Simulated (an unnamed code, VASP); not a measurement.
**Two plane-wave programs on NaCaSeCl**

```
CELL_PARAMETERS angstrom
3.96071 0.00000 0.00000
0.00000 3.96071 0.00000
0.00000 0.00000 23.08110
ATOMIC_POSITIONS crystal
Na 0.00000 0.00000 0.00043
Na 0.50000 0.50000 0.12155
Na 0.00000 0.00000 0.24247
Na 0.50000 0.50000 0.36358
Cl 0.50000 0.50000 0.00031
Cl 0.00000 0.00000 0.12156
Cl 0.50000 0.50000 0.24246
Cl 0.00000 0.00000 0.36371
Ca 0.00000 0.00000 0.48943
Ca 0.50000 0.50000 0.61753
Ca 0.00000 0.00000 0.74648
Ca 0.50000 0.50000 0.87459
Se 0.50000 0.50000 0.48898
Se 0.00000 0.00000 0.61773
Se 0.50000 0.50000 0.74629
Se 0.00000 0.00000 0.87504
```

Alike in both runs: functional PBEsol; k mesh 6 × 6 × 2; occupations gaussian, width 0.03 eV; no spin polarisation.

The unnamed code relaxed the structure, and its values are those at the end. VASP's run is a single point on that final structure, the one shown.

|  | VASP | unnamed code |
| --- | --- | --- |
| version | VASP 6.6.1 | unnamed code |
| potentials or method | VASP PAW PBE potentials, release 64 (Na_pv, Cl, Ca_sv, Se), cutoff 400 eV | scalar-relativistic, plane waves, PAW |
| valence electrons in the cell | 120 | 168 |

```tsv
	VASP	unnamed code	unnamed code less VASP
gap on the k mesh at the Fermi level (eV)	1.83	1.84	+0.015
least direct gap on the mesh (eV)	1.83	1.84	+0.015
```

VASP's potentials were made for PBE, not for PBEsol, and the unnamed code warns of the same on its side. With one functional, cell and mesh, what is left measures potentials, basis and numerics. VASP's potentials hold 120 valence electrons a cell and the unnamed code's 168, so a difference there can come from the potentials and not from the codes.

How long it took:

|  | unnamed code | VASP |
| --- | --- | --- |
| wall time | 11 s | not given |
| run on | 2 threads | 1 core |
| processor | AMD EPYC 7R13 (Zen 3) | Intel Xeon 8259CL |
| GPUs | 1 NVIDIA H100 GPU | none |
| launch command | not recorded | `mpirun -np 1 vasp_std > vasp.out` |

Each run was timed once on a host shared with other jobs, which can slow it. The unnamed code's time covers its whole relaxation, of 3 steps. The unnamed code was a development build.
